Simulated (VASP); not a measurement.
# HfWS4 (P6/mmm) in VASP: single point with PBE

Aim: the single point of HfWS4 with PBE.

Everything below comes from runs of VASP 6.6.1. Logs are shortened: lines on timing, memory, paths and dates and some standing lists are left out, and cuts for length are marked.

## (1) The cell of the first run

The structure is hexagonal, space group P6/mmm (No. 191). Conventional cell: a = 3.947 Å, b = 3.947 Å, c = 8.221 Å, α = 90.00°, β = 90.00°, γ = 120.00°. Within 4.2 Å of Hf (site symmetry 6/mmm) lie 12 S at 2.98 Å and 6 Hf at 3.95 Å and 2 W at 4.11 Å. Within 4.2 Å of W (site symmetry 6/mmm) lie 12 S at 3.16 Å and 6 W at 3.95 Å and 2 Hf at 4.11 Å. Within 3.0 Å of S (site symmetry 3m) lie 3 S at 2.28 Å and 3 Hf at 2.98 Å.

The cell was generated, and may not be a known phase.

## (2) Single point, PBE

INCAR reads:

```
PREC = Accurate
ENCUT = 500
EDIFF = 1E-6
ISMEAR = 0
SIGMA = 0.1
LREAL = False
LASPH = True
NELM = 120
ALGO = Normal
ISIF = 2
LWAVE = False
LCHARG = False
GGA = PE
NBANDS = 33
GGA_COMPAT = False
```

KPOINTS reads:

```
regular mesh
0
Gamma
  6 6 2
```

POSCAR reads:

```
HfWS4
1.0
    3.9473020500      0.0000000000      0.0000000000
   -1.9736510300      3.4184638500      0.0000000000
    0.0000000000      0.0000000000      8.2212158100
Hf W S
1 1 4
Direct
    0.0000000000      0.0000000000      0.5000000000
    0.0000000000      0.0000000000      0.0000000000
    0.3333333300      0.6666666700      0.7340772700
    0.3333333300      0.6666666700      0.2659227300
    0.6666666700      0.3333333300      0.7340772700
    0.6666666700      0.3333333300      0.2659227300
```

Potentials or basis: VASP PAW PBE potentials, release 64 (Hf_pv, W_sv, S).

Run with:

```
> cat potpaw_PBE.64/Hf_pv/POTCAR potpaw_PBE.64/W_sv/POTCAR potpaw_PBE.64/S/POTCAR > POTCAR
> mpirun -np 1 vasp_std > vasp.out
```

OUTCAR:

```text
PREC = Accurate
   ENCUT = 500
   EDIFF = 1E-6
   ISMEAR = 0
   LREAL = False
   LASPH = True
   NELM = 120
   ISIF = 2
   GGA = PE

 ion  position               nearest neighbor table
   1  0.000  0.000  0.500-   3 2.98   4 2.98   5 2.98   6 2.98   5 2.98   6 2.98   3 2.98   4 2.98
                             5 2.98   6 2.98   3 2.98   4 2.98
   2  0.000  0.000  0.000-
   3  0.333  0.667  0.734-   5 2.28   5 2.28   5 2.28   1 2.98   1 2.98   1 2.98
   4  0.333  0.667  0.266-   6 2.28   6 2.28   6 2.28   1 2.98   1 2.98   1 2.98
   5  0.667  0.333  0.734-   3 2.28   3 2.28   3 2.28   1 2.98   1 2.98   1 2.98
   6  0.667  0.333  0.266-   4 2.28   4 2.28   4 2.28   1 2.98   1 2.98   1 2.98

  LATTYP: Found a hexagonal cell.
 ALAT       =     3.9473020500
 C/A-ratio  =     2.0827430244

  Lattice vectors:

 A1 = (   3.9473020500,   0.0000000000,   0.0000000000)
 A2 = (  -1.9736510300,   3.4184638500,   0.0000000000)
 A3 = (   0.0000000000,   0.0000000000,   8.2212158100)

Analysis of symmetry for initial positions (statically):
=====================================================================
 Subroutine PRICEL returns:
 Original cell was already a primitive cell.

 Routine SETGRP: Setting up the symmetry group for a
 hexagonal supercell.

 Subroutine GETGRP returns: Found 24 space group operations
 (whereof 24 operations were pure point group operations)
 out of a pool of 24 trial point group operations.

The static configuration has the point symmetry D_6h.

Analysis of symmetry for dynamics (positions and initial velocities):
=====================================================================
 Subroutine PRICEL returns:
 Original cell was already a primitive cell.

 Routine SETGRP: Setting up the symmetry group for a
 hexagonal supercell.

 Subroutine GETGRP returns: Found 24 space group operations
 (whereof 24 operations were pure point group operations)
 out of a pool of 24 trial point group operations.

The dynamic configuration has the point symmetry D_6h.

 Subroutine INISYM returns: Found 24 space group operations
 (whereof 24 operations are pure point group operations),
 and found     1 'primitive' translations

----------------------------------------------------------------------------------------

                                     Primitive cell

  volume of cell :     110.9347

[... 85 lines left out ...]
   EDIFF  = 0.1E-05   stopping-criterion for ELM
   LREAL  =      F    real-space projection
   EDIFFG = 0.1E-04   stopping-criterion for IOM
   NSW    =      0    number of steps for IOM
   IBRION =     -1    ionic relax: 0-MD 1-quasi-New 2-CG
   NFREE  =      0    steps in history (QN), initial steepest desc. (CG)
   ISIF   =      2    stress and relaxation
   ISYM   =      2    0-nonsym 1-usesym 2-fastsym
   POTIM  = 0.5000    time-step for ionic-motion
   TEBEG  =    0.0;   TEEND  =   0.0 temperature during run
   PSTRESS=    0.0 pullay stress
   NELECT =      48.0000    total number of electrons
   NUPDOWN=      -1.0000    fix difference up-down
   EMIN   =  10.00;   EMAX   =-10.00  energy-range for DOS
   EFERMI =   0.00;   METHOD = LEGACY
   ISMEAR =     0;   SIGMA  =   0.10  broadening in eV -4-tet -1-fermi 0-gaus
   EFERMI_NEDOS =   21; number of points for ismear=-14 and -15
   IALGO  =     38    algorithm
   IMIX   =      4    mixing-type and parameters
     AMIX     =   0.40;   BMIX     =  1.00
     AMIX_MAG =   1.60;   BMIX_MAG =  1.00
  volume/ion in A,a.u.               =      18.49       124.77
  Fermi-wavevector in a.u.,A,eV,Ry     =   1.238225  2.339905 20.860456  1.533200
  Thomas-Fermi vector in A             =   2.372759
   LORBIT       =      0    0 simple, 1 ext, 2 COOP (PROOUT), +10 PAW based schemes
   GGA     = PE    functional components
   LHFCALC =     F    Hartree Fock is set to
   AEXX    =    0.0000 exact exchange contribution
   IVDW    =     0    specifies the selected vdW correction
   LEPSILON=     F    determine dielectric tensor
   LRPA    =     F    only Hartree local field effects (RPA)
 non-spin polarized calculation
 Gauss-broadening in eV      SIGMA  =   0.10
  energy-cutoff  :      500.00
  volume of cell :      110.93
 maximum number of plane-waves:      2841
 NGX is ok and might be reduce to    30

 number of electron      47.9999993 magnetization

 Free energy of the ion-electron system (eV)
  ---------------------------------------------------
  ext. energy  EPLUGINS =         0.00000000
  ---------------------------------------------------
  free energy    TOTEN  =       -30.45418615 eV

  energy without entropy =      -30.41028842  energy(sigma->0) =      -30.43223728

 E-fermi :   7.6295     XC(G=0): -11.0431

 val. band max:        7.6156128332   @ k =   0.1667   0.0000   0.0000
 cond. band min:       7.6313884150   @ k =   0.3333   0.0000   0.0000
 fundamental gap:      0.0157755817
 Fermi energy:         7.6295360152

 k-point     1 :       0.0000    0.0000    0.0000
  band No.  band energies     occupation
      1     -67.2345      2.00000
      2     -31.3961      2.00000
      3     -31.3067      2.00000
      4     -31.3067      2.00000
      5     -24.9101      2.00000
      6     -24.8855      2.00000
[... 493 lines left out ...]
     32      10.5976      0.00000
     33      10.5976      0.00000

------------------------ aborting loop because EDIFF is reached ----------------------------------------

  FORCE on cell =-STRESS in cart. coord.  units (eV):
  Direction    XX          YY          ZZ          XY          YZ          ZX
  --------------------------------------------------------------------------------------
  -------------------------------------------------------------------------------------
  Total        5.5745252      5.5745252    -15.5397842     -0.0000000      0.0000000      0.0000000
  in kB       80.5102299     80.5102298   -224.4337491     -0.0000001      0.0000000      0.0000000
  external PRESSURE =     -21.1377631 kB  Pullay stress =       0.0000000 kB

 VOLUME and BASIS-vectors are now :
 -----------------------------------------------------------------------------
  energy-cutoff  :      500.00
  volume of cell :      110.93
      direct lattice vectors                 reciprocal lattice vectors
     3.947302050  0.000000000  0.000000000     0.253337593  0.146264528  0.000000000
    -1.973651030  3.418463850  0.000000000     0.000000000  0.292529055  0.000000000
     0.000000000  0.000000000  8.221215810     0.000000000  0.000000000  0.121636510

 POSITION                                       TOTAL-FORCE (eV/Angst)
 -----------------------------------------------------------------------------------
      0.00000      0.00000      4.11061         0.000000      0.000000      0.000000
      0.00000      0.00000      0.00000         0.000000      0.000000      0.000000
     -0.00000      2.27898      6.03501        -0.000000     -0.000000     -0.065006
     -0.00000      2.27898      2.18621        -0.000000      0.000000      0.065006
      1.97365      1.13949      6.03501         0.000000     -0.000000     -0.065006
      1.97365      1.13949      2.18621        -0.000000      0.000000      0.065006
 -----------------------------------------------------------------------------------
    total drift:                               -0.000000      0.000000      0.000000

  FREE ENERGIE OF THE ION-ELECTRON SYSTEM (eV)
  ---------------------------------------------------
  free  energy   TOTEN  =       -30.4541861453 eV

  energy  without entropy=      -30.4102884182  energy(sigma->0) =      -30.43223728
```

stdout:

```text
POSCAR found type information on POSCAR HfW S
 POSCAR found :  3 types and       6 ions
 scaLAPACK will be used
 LDA part: xc-table for (Slater+PW92), standard interpolation
 POSCAR, INCAR and KPOINTS ok, starting setup
 FFT: planning ... GRIDC
 FFT: planning ... GRID_SOFT
 FFT: planning ... GRID
 WAVECAR not read
 entering main loop
```

Run time: 2.5 min. Hardware: 1 thread of Intel Xeon 8481C, shared host; peak memory 0.24 GiB.

Results:

| Quantity | Value |
| --- | --- |
| Free energy | -30.4542 eV |
| Pressure | -2.1 GPa |
| Largest force | 0.065 eV/Å |
| Band gap on the k mesh | zero (bands 24 and 25 overlap by 1.58 eV) |

Forces in eV/Å, atoms in the order of the input:
```
Hf   0.000  0.000  0.000
W    0.000  0.000  0.000
S    0.000  0.000 -0.065
S    0.000  0.000  0.065
S    0.000  0.000 -0.065
S    0.000  0.000  0.065
```

Caveat: the k points lie up to 0.38 Å⁻¹ apart, too coarse for converged energies and pressures of a metal; spin-orbit coupling is left out, which moves the levels of the heavy elements.
